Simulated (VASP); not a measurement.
## Rb2Se3I: single point with PBE

Crystal: Rb2Se3I.

```
CELL_PARAMETERS angstrom
7.49563 0.00000 0.00000
-3.74782 6.49141 0.00000
0.00000 0.00000 7.14166
ATOMIC_POSITIONS crystal
Rb 0.00000 0.00000 0.35645
Rb 0.66667 0.33333 0.95247
Se 0.44840 0.55160 0.26493
Se 0.44840 0.89680 0.26493
Se 0.10320 0.55160 0.26493
I 0.66667 0.33333 0.45726
```

The cell was generated, and may not be a known phase.

```yaml
Program: VASP 6.6.1
Task: single point
Functional: PBE
Potentials_or_basis: VASP PAW PBE potentials, release 64 (Rb_sv, Se, I)
Cutoff: 500 eV
k_mesh: 3 × 3 × 3
Occupations: gaussian, width 0.2 eV
Spin: no spin polarisation
Dipole_correction: no
Further_INCAR_settings: ALGO = Normal; EDIFF = 1e-06; NBANDS = 30
```

* Pressure: 0.2 GPa
* Largest force: 0.029 eV/Å
* Band gap on the k mesh: zero (an odd number of electrons rules out a gap without spin polarisation)

Forces on the atoms (eV/Å):
```
Rb   0.000  0.000 -0.029
Rb   0.000  0.000  0.026
Se   0.024 -0.014 -0.006
Se   0.000  0.028 -0.006
Se  -0.024 -0.014 -0.006
I    0.000  0.000  0.022
```

Stress tensor (GPa, compression positive):
```
0.12 0.00 0.00
0.00 0.12 0.00
0.00 0.00 0.28
```

Levels at points of the mesh, in eV from the Fermi level:
```csv
k point,band 18,band 19,band 20,band 21,band 22,band 23,band 24,band 25
"(0.00, 0.00, 0.00)",-2.64,-2.48,-0.83,-0.83,0.22,0.83,0.83,1.15
```

Run time: 71 s on 1 thread of Intel Xeon 8481C (shared host), peak memory 0.44 GiB.

Caveat: spin-orbit coupling is left out, which moves the levels of the heavy elements; an odd number of electrons without spin polarisation forces a metal; a magnetic or distorted state may lie lower.
